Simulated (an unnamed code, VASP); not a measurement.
TiO: VASP beside the unnamed code

Contents of INCAR:

```
  PREC = Accurate
  ENCUT = 520
  EDIFF = 1E-7
  ISMEAR = 0
  SIGMA = 0.1
  LREAL = F
  LASPH = T
  NELM = 100
  ALGO = Normal
  ISIF = 2
  LWAVE = F
  LCHARG = T
  GGA = PS
  LELF = T
  LVHAR = T
  NBANDS = 36
```

Contents of KPOINTS:

```
Automatic mesh
0
Gamma
  12 12 12
```

POSCAR

```
TiO
1.0
    4.9890877720      0.0000000000      0.0000000000
   -2.4945438860      4.3206767523      0.0000000000
    0.0000000000      0.0000000000      2.8733134400
Ti O
3 3
Direct
    0.6666666667      0.3333333333      0.5000000000
    0.3333333333      0.6666666667      0.5000000000
    0.0000000000      0.0000000000      0.0000000000
    0.6055592400      0.6055592400      0.0000000000
    0.3944407600      0.0000000000      0.0000000000
    0.0000000000      0.3944407600      0.0000000000
```

Input for the unnamed code:

```yaml
crystal:
  lattice:
    - [4.989087772, 0.0, 0.0]
    - [-2.494543886, 4.3206767523, 0.0]
    - [0.0, 0.0, 2.87331344]
  atoms:
    - { symbol: Ti, position: [0.6666666667, 0.3333333333, 0.5] }
    - { symbol: Ti, position: [0.3333333333, 0.6666666667, 0.5] }
    - { symbol: Ti, position: [0.0, 0.0, 0.0] }
    - { symbol: O, position: [0.60555924, 0.60555924, 0.0] }
    - { symbol: O, position: [0.39444076, 0.0, 0.0] }
    - { symbol: O, position: [0.0, 0.39444076, 0.0] }
basis:
  ecutwfc: 850
kpoints:
  mp_grid: { grid: [12, 12, 12] }
hamiltonian:
  xc: pbesol
scf:
  occupations: { method: gaussian, width: 0.1 }
output:
  forces: true
  stress: true
  eigenvalues: true
```

Alike in both runs: task single point; functional PBEsol; k mesh 12 × 12 × 12; occupations gaussian, width 0.1 eV; no spin polarisation.

|  | VASP | unnamed code |
| --- | --- | --- |
| version | VASP 6.6.1 | unnamed code |
| potentials or method | VASP PAW PBE potentials, release 64 (Ti_sv, O) | scalar-relativistic, plane waves, PAW |
| plane-wave cutoff (eV) | 520 | 850 |
| valence electrons in the cell | 54 | 54 |

|  | VASP | unnamed code | unnamed code less VASP |
| --- | --- | --- | --- |
| gap on the k mesh at the Fermi level (eV) | none | none | - |
| pressure (GPa) | -5.1 | -5.8 | -0.71 |
| traceless stress, the component that is largest in VASP (GPa) | -1.37 | -1.30 | +0.071 |
| rms of the force components (eV/Å) | 0.007 | 0.012 | +0.0046 |

VASP's potentials were made for PBE, not for PBEsol. Atom by atom the forces differ by 0.005 eV/Å (rms over components). A gap of «none» marks a metal or a gap that the smearing closes. The functional is the same, so the differences come from potentials, cutoffs and numerics.

Time and hardware:

|  | VASP | unnamed code |
| --- | --- | --- |
| wall time | not given | 117 s |
| run on | 1 core | 1 thread |
| processor | Intel Xeon 6975P-C (Granite Rapids) | Intel Xeon at 2.5 GHz (Skylake/Cascade Lake) |
| launch command | `mpirun -np 1 vasp_std > vasp.out` | `dft run input.yaml --threads 1 --pin off --max-ram 2560MiB --backend cpu --events-out ev --progress --plain --runs-dir out` |

Each run was timed once on a shared host, so it is rough. A run may also have computed things that aren't shown. The unnamed code was a development build.
